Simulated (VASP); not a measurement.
Set up this calculation in VASP 6.6.1, as the native input.

- Task: single point
- Functional: PBE
- Potentials or basis: VASP PAW PBE potentials, release 64 (Ti_sv, Hg)
- Cutoff: 500 eV
- k mesh: 6 × 6 × 6
- Occupations: gaussian, width 0.1 eV
- Spin: no spin polarisation
- Dipole correction: no
- Further INCAR settings: ALGO = Normal; EDIFF = 1e-06; NBANDS = 25

The structure of TiHg2 lies in POSCAR:

```
TiHg2
1.0
    0.0000000000      3.2614746799      3.2614746799
    3.2614746799      0.0000000000      3.2614746799
    3.2614746799      3.2614746799      0.0000000000
Ti Hg
1 2
Direct
    0.0000000000      0.0000000000      0.0000000000
    0.2500000000      0.2500000000      0.2500000000
    0.7500000000      0.7500000000      0.7500000000
```

One way to write it, as run:

INCAR

```
ALGO = Normal ; EDIFF = 1E-6
ENCUT = 500 ; GGA = PE
GGA_COMPAT = False ; ISIF = 2
ISMEAR = 0 ; LASPH = True
LCHARG = False ; LREAL = False
LWAVE = False ; NBANDS = 25
NELM = 120 ; PREC = Accurate
SIGMA = 0.1
```

KPOINTS

```
k-points
0
Gamma
  6 6 6
```

Potentials or basis: VASP PAW PBE potentials, release 64 (Ti_sv, Hg).

Launch:

```bash
$ cat potpaw_PBE.64/Ti_sv/POTCAR potpaw_PBE.64/Hg/POTCAR > POTCAR
$ mpirun -np 1 vasp_std > vasp.out
```

Results of the run:

* Pressure: 0.3 GPa
* Band gap on the k mesh: zero (bands 18 and 19 overlap by 0.57 eV)

Caveat: spin-orbit coupling is left out, which moves the levels of the heavy elements.

It took 32 s on 1 thread of Intel Xeon 8481C, on a shared host, peak memory 0.21 GiB.
